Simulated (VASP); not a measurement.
# Mg (Im-3m) in VASP: electric field gradients with r2SCAN

Aim: the electric field gradients of Mg with r2SCAN.

Program: VASP 6.6.1. These are calculated values, not measurements. Logs are shortened: lines on timing, memory, paths and dates and some standing lists are left out, and cuts for length are marked.

**1. The cell of the first run**

The structure is cubic, space group Im-3m (No. 229). Conventional cell: a = 2.953 Å, b = 2.953 Å, c = 2.953 Å, α = 90.00°, β = 90.00°, γ = 90.00°. Mg (site symmetry m-3m) has 14 Mg at 2.56 to 2.95 Å within 3.4 Å.

This isn't the form of Mg at room conditions, which is hcp.

**2. Electric field gradients, r2SCAN**

Input file POSCAR:

```
Mg
1.0
   -1.4765000000      1.4765000000      1.4765000000
    1.4765000000     -1.4765000000      1.4765000000
    1.4765000000      1.4765000000     -1.4765000000
Mg
1
Direct
    0.0000000000      0.0000000000      0.0000000000
```

Input file INCAR.step1:

```
SYSTEM = Mg
PREC = Accurate
ENCUT = 580
ISMEAR = -1
SIGMA = 0.03
LREAL = .False.
LASPH = .True.
NELM = 120
NBANDS = 7
GGA = PE
ALGO = Normal
EDIFF = 1E-5
LWAVE = .True.
LCHARG = .False.
GGA_COMPAT = .False.
```

Input file INCAR.step2:

```
SYSTEM = Mg
PREC = Accurate
ENCUT = 580
EDIFF = 1E-8
ISMEAR = -1
SIGMA = 0.03
LREAL = .False.
LASPH = .True.
NELM = 120
ALGO = Normal
ISIF = 2
LWAVE = .False.
LCHARG = .False.
METAGGA = R2SCAN
LMIXTAU = .True.
LEFG = .True.
NBANDS = 7
ISTART = 1
GGA_COMPAT = .False.
```

Input file KPOINTS:

```
Automatic mesh
0
Gamma
  19 19 19
  0 0 0
```

Potentials or basis: VASP PAW PBE potentials, release 64 (Mg).

Run with:

```
$ cat potpaw_PBE.64/Mg/POTCAR > POTCAR
$ cp INCAR.step1 INCAR
$ mpirun -np 1 vasp_std > vasp.out
$ cp INCAR.step2 INCAR
$ mpirun -np 1 vasp_std > vasp.out
```

OUTCAR:

```text
SYSTEM = Mg
   PREC = Accurate
   ENCUT = 580
   EDIFF = 1E-8
   ISMEAR = -1
   LREAL = .False.
   LASPH = .True.
   NELM = 120
   ISIF = 2
   METAGGA = R2SCAN
   ISTART = 1

 ion  position               nearest neighbor table
   1  0.000  0.000  0.000-

  LATTYP: Found a body centered cubic cell.
 ALAT       =     2.9530000000

  Lattice vectors:

 A1 = (  -1.4765000000,   1.4765000000,   1.4765000000)
 A2 = (   1.4765000000,  -1.4765000000,   1.4765000000)
 A3 = (   1.4765000000,   1.4765000000,  -1.4765000000)

Analysis of symmetry for initial positions (statically):
=====================================================================
 Subroutine PRICEL returns:
 Original cell was already a primitive cell.

 Routine SETGRP: Setting up the symmetry group for a
 body centered cubic supercell.

 Subroutine GETGRP returns: Found 48 space group operations
 (whereof 48 operations were pure point group operations)
 out of a pool of 48 trial point group operations.

The static configuration has the point symmetry O_h .

Analysis of symmetry for dynamics (positions and initial velocities):
=====================================================================
 Subroutine PRICEL returns:
 Original cell was already a primitive cell.

 Routine SETGRP: Setting up the symmetry group for a
 body centered cubic supercell.

 Subroutine GETGRP returns: Found 48 space group operations
 (whereof 48 operations were pure point group operations)
 out of a pool of 48 trial point group operations.

The dynamic configuration has the point symmetry O_h .

 Subroutine INISYM returns: Found 48 space group operations
 (whereof 48 operations are pure point group operations),
 and found     1 'primitive' translations

----------------------------------------------------------------------------------------

                                     Primitive cell

  volume of cell :      12.8754

  direct lattice vectors                    reciprocal lattice vectors
    -1.476500000  1.476500000  1.476500000     0.000000000  0.338638673  0.338638673
     1.476500000 -1.476500000  1.476500000     0.338638673  0.000000000  0.338638673
     1.476500000  1.476500000 -1.476500000     0.338638673  0.338638673  0.000000000

  length of vectors
     2.557373017  2.557373017  2.557373017     0.478907403  0.478907403  0.478907403

  position of ions in fractional coordinates (direct lattice)
     0.000000000  0.000000000  0.000000000

  ion indices of the primitive-cell ions
   primitive index   ion index
                 1           1

----------------------------------------------------------------------------------------

 KPOINTS: Automatic mesh

Automatic generation of k-mesh.
 Grid dimensions read from file:
 generate k-points for:   19   19   19

 Generating k-lattice:

  Cartesian coordinates                     Fractional coordinates (reciprocal lattice)
     0.000000000  0.017823088  0.017823088     0.052631579  0.000000000  0.000000000
     0.017823088  0.000000000  0.017823088     0.000000000  0.052631579  0.000000000
     0.017823088  0.017823088  0.000000000     0.000000000  0.000000000  0.052631579

  Length of vectors
     0.025205653  0.025205653  0.025205653

  Shift w.r.t. Gamma in fractional coordinates (k-lattice)
     0.000000000  0.000000000  0.000000000

 Subroutine IBZKPT returns following result:
 ===========================================

 Found    220 irreducible k-points:

 Following reciprocal coordinates:
            Coordinates               Weight
  0.000000  0.000000  0.000000      1.000000
  0.052632  0.000000  0.000000     12.000000
  0.105263  0.000000  0.000000     12.000000
  0.157895  0.000000  0.000000     12.000000
  0.210526  0.000000  0.000000     12.000000
  0.263158  0.000000  0.000000     12.000000
[... 16 lines left out ...]
  0.263158  0.105263 -0.000000     48.000000
  0.315789  0.105263  0.000000     48.000000
 [... further k-points ...]
   k-points           NKPTS =    220   k-points in BZ     NKDIM =    220   number of bands    NBANDS=      7
   number of dos      NEDOS =    301   number of ions     NIONS =      1
   total plane-waves  NPLWV =   8000
   dimension x,y,z NGX =    20 NGY =   20 NGZ =   20
   dimension x,y,z NGXF=    40 NGYF=   40 NGZF=   40
   ions per type =               1
   NGX,Y,Z   is equivalent  to a cutoff of  13.00, 13.00, 13.00 a.u.
   NGXF,Y,Z  is equivalent  to a cutoff of  26.00, 26.00, 26.00 a.u.
 SYSTEM =  Mg
   PREC   = accura    normal or accurate (medium, high low for compatibility)
   ISTART =      1    job   : 0-new  1-cont  2-samecut
   ICHARG =      0    charge: 1-file 2-atom 10-const
   ISPIN  =      1    spin polarized calculation?
   LNONCOLLINEAR =      F non collinear calculations
   LSORBIT =      F    spin-orbit coupling
   LASPH  =      T    aspherical Exc in radial PAW
   ENCUT  =  580.0 eV  42.63 Ry    6.53 a.u.   5.02  5.02  5.02*2*pi/ulx,y,z
   NELM   =    120;   NELMIN=  2; NELMDL=  0     # of ELM steps
   EDIFF  = 0.1E-07   stopping-criterion for ELM
   LREAL  =      F    real-space projection
   EDIFFG = 0.1E-06   stopping-criterion for IOM
   NSW    =      0    number of steps for IOM
   IBRION =     -1    ionic relax: 0-MD 1-quasi-New 2-CG
   NFREE  =      0    steps in history (QN), initial steepest desc. (CG)
   ISIF   =      2    stress and relaxation
   ISYM   =      2    0-nonsym 1-usesym 2-fastsym
   POTIM  = 0.5000    time-step for ionic-motion
   TEBEG  =    0.0;   TEEND  =   0.0 temperature during run
   PSTRESS=    0.0 pullay stress
   NELECT =       2.0000    total number of electrons
   NUPDOWN=      -1.0000    fix difference up-down
   EMIN   =  10.00;   EMAX   =-10.00  energy-range for DOS
   EFERMI =   0.00;   METHOD = LEGACY
   ISMEAR =    -1;   SIGMA  =   0.03  broadening in eV -4-tet -1-fermi 0-gaus
   EFERMI_NEDOS =   21; number of points for ismear=-14 and -15
   IALGO  =     38    algorithm
   IMIX   =      4    mixing-type and parameters
     AMIX     =   0.40;   BMIX     =  1.00
     AMIX_MAG =   1.60;   BMIX_MAG =  1.00
  volume/ion in A,a.u.               =      12.88        86.89
  Fermi-wavevector in a.u.,A,eV,Ry     =   0.880031  1.663018 10.537098  0.774455
  Thomas-Fermi vector in A             =   2.000336
   LORBIT       =      0    0 simple, 1 ext, 2 COOP (PROOUT), +10 PAW based schemes
   METAGGA = R2SCAN    functional components
   LHFCALC =     F    Hartree Fock is set to
   AEXX    =    0.0000 exact exchange contribution
   IVDW    =     0    specifies the selected vdW correction
   LEPSILON=     F    determine dielectric tensor
   LRPA    =     F    only Hartree local field effects (RPA)
 non-spin polarized calculation
  energy-cutoff  :      580.00
  volume of cell :       12.88
 maximum number of plane-waves:       420
   NGX =  9   NGY =  9   NGZ =  9

 number of electron       2.0000000 magnetization

 Free energy of the ion-electron system (eV)
  ---------------------------------------------------
  ext. energy  EPLUGINS =         0.00000000
  ---------------------------------------------------
  free energy    TOTEN  =        -2.92607238 eV

  energy without entropy =       -2.92509739  energy(sigma->0) =       -2.92558488

 E-fermi :   6.6075     XC(G=0): -11.1554

 val. band max:        6.5871685402   @ k =   0.3158   0.3158   0.0526
 cond. band min:       6.6440423152   @ k =  -0.4211   0.4737   0.3158
 fundamental gap:      0.0568737750
 Fermi energy:         6.6074956056

 k-point     1 :       0.0000    0.0000    0.0000
  band No.  band energies     occupation
      1      -3.8075      2.00000
      2      25.0930      0.00000
      3      25.0930      0.00000
      4      25.0930      0.00000
      5      27.9576      0.00000
      6      27.9576      0.00000
      7      29.5808      0.00000

 k-point     2 :       0.0526    0.0000    0.0000
  band No.  band energies     occupation
      1      -3.7059      2.00000
      2      24.0869      0.00000
      3      24.4863      0.00000
      4      24.9781      0.00000
      5      26.9291      0.00000
      6      27.2064      0.00000
      7      30.3855      0.00000

 k-point     3 :       0.1053    0.0000    0.0000
  band No.  band energies     occupation
      1      -3.4021      2.00000
      2      21.6756      0.00000
      3      23.2968      0.00000
      4      24.6771      0.00000
      5      26.0946      0.00000
      6      26.6355      0.00000
      7      31.5268      0.00000

 k-point     4 :       0.1579    0.0000    0.0000
  band No.  band energies     occupation
      1      -2.8995      2.00000
      2      19.0474      0.00000
      3      22.0682      0.00000
      4      24.2802      0.00000
      5      25.0696      0.00000
      6      26.5993      0.00000
      7      32.3222      0.00000

 k-point     5 :       0.2105    0.0000    0.0000
  band No.  band energies     occupation
      1      -2.2037      2.00000
      2      16.4943      0.00000
      3      20.9548      0.00000
      4      23.8660      0.00000
      5      24.1857      0.00000
      6      26.5189      0.00000
      7      32.6189      0.00000

 k-point     6 :       0.2632    0.0000    0.0000
  band No.  band energies     occupation
      1      -1.3219      2.00000
      2      14.0711      0.00000
      3      20.0037      0.00000
      4      23.4536      0.00000
      5      23.4847      0.00000
      6      26.3130      0.00000
      7      33.0284      0.00000

 k-point     7 :       0.3158    0.0000    0.0000
  band No.  band energies     occupation
      1      -0.2640      2.00000
      2      11.7924      0.00000
      3      19.2330      0.00000
      4      22.8738      0.00000
      5      23.1636      0.00000
      6      26.0080      0.00000
      7      33.6514      0.00000
[... 121 lines left out ...]
 k-point    20 :       0.1053    0.1053    0.0000
  band No.  band energies     occupation
      1      -2.6002      2.00000
      2      18.6137      0.00000
      3      19.9230      0.00000
      4      23.8731      0.00000
      5      25.4143      0.00000
      6      27.7066      0.00000
      7      32.0656      0.00000

 k-point    21 :       0.1579    0.1053    0.0000
  band No.  band energies     occupation
      1      -1.9082      2.00000
      2      16.4357      0.00000
      3      18.6180      0.00000
      4      23.3080      0.00000
      5      25.1092      0.00000
      6      27.9188      0.00000
      7      31.8030      0.00000

 k-point    22 :       0.2105    0.1053    0.0000
  band No.  band energies     occupation
      1      -1.0314      2.00000
      2      14.1524      0.00000
      3      17.6616      0.00000
      4      22.7688      0.00000
      5      24.6868      0.00000
      6      28.0856      0.00000
      7      31.5422      0.00000

 k-point    23 :       0.2632    0.1053   -0.0000
  band No.  band energies     occupation
      1       0.0204      2.00000
      2      11.9453      0.00000
      3      16.9211      0.00000
      4      22.2983      0.00000
      5      24.2514      0.00000
      6      28.1755      0.00000
      7      31.5880      0.00000

 k-point    24 :       0.3158    0.1053    0.0000
  band No.  band energies     occupation
      1       1.2335      2.00000
      2       9.8626      0.00000
      3      16.3711      0.00000
      4      21.9226      0.00000
      5      23.8847      0.00000
      6      28.1406      0.00000
      7      31.9529      0.00000

 [... further k-points ...]
[... 5 lines left out ...]
  --------------------------------------------------------------------------------------
  -------------------------------------------------------------------------------------
  Total        5.0895651      5.0895651      5.0895651     -0.0000000     -0.0000000     -0.0000000
  in kB      633.3312357    633.3312357    633.3312357     -0.0000000     -0.0000000     -0.0000000
  external PRESSURE =     633.3312357 kB  Pullay stress =       0.0000000 kB

 VOLUME and BASIS-vectors are now :
 -----------------------------------------------------------------------------
  energy-cutoff  :      580.00
  volume of cell :       12.88
      direct lattice vectors                 reciprocal lattice vectors
    -1.476500000  1.476500000  1.476500000     0.000000000  0.338638673  0.338638673
     1.476500000 -1.476500000  1.476500000     0.338638673  0.000000000  0.338638673
     1.476500000  1.476500000 -1.476500000     0.338638673  0.338638673  0.000000000

 POSITION                                       TOTAL-FORCE (eV/Angst)
 -----------------------------------------------------------------------------------
      0.00000      0.00000      0.00000        -0.000000      0.000000     -0.000000
 -----------------------------------------------------------------------------------
    total drift:                                0.000000     -0.000000      0.000000

  FREE ENERGIE OF THE ION-ELECTRON SYSTEM (eV)
  ---------------------------------------------------
  free  energy   TOTEN  =        -2.9260723781 eV

  energy  without entropy=       -2.9250973875  energy(sigma->0) =       -2.92558488

 Electric field gradients (V/A^2)
---------------------------------------------------------------------
 ion       V_xx      V_yy      V_zz      V_xy      V_xz      V_yz
---------------------------------------------------------------------
   1      -0.000    -0.000    -0.000     0.000     0.000     0.000
---------------------------------------------------------------------

 Electric field gradients after diagonalization (V/A^2)
 (convention: |V_zz| > |V_xx| > |V_yy|)
----------------------------------------------------------------------
 ion       V_xx      V_yy      V_zz     asymmetry (V_yy - V_xx)/ V_zz
----------------------------------------------------------------------
   1      -0.000    -0.000     0.000       0.000
----------------------------------------------------------------------

           NMR quadrupolar parameters

 Cq : quadrupolar parameter    Cq=e*Q*V_zz/h
 eta: asymmetry parameters     (V_yy - V_xx)/ V_zz
 Q  : nuclear electric quadrupole moment in mb (millibarn)
----------------------------------------------------------------------
 ion       Cq(MHz)       eta       Q (mb)
----------------------------------------------------------------------
   1       0.000       0.000       1.000
----------------------------------------------------------------------
```

It took 77 s on 1 thread of AMD EPYC 7R43 (Zen 3), shared host; peak memory 0.11 GiB.

Results:

| Item | Value |
| --- | --- |
| Free energy | -2.9261 eV |
| Pressure | 63.3 GPa |
| Band gap on the k mesh | zero (bands 1 and 2 overlap by 4.30 eV) |
| Largest electric field gradient by atom | under 0.05 V/Å² on every atom |

Levels at points of the mesh, in eV from the Fermi level:
| k point | band 1 | band 2 | band 3 | band 4 | band 5 |
| --- | --- | --- | --- | --- | --- |
| (0.00, 0.00, 0.00) | -10.41 | 18.49 | 18.49 | 18.49 | 21.35 |

Caveat: the cell stands under pressure; the PAW data sets were made with another functional, which shifts forces and pressure a little.

The gap in the log of VASP goes by the Fermi energy; the results here count the filled bands.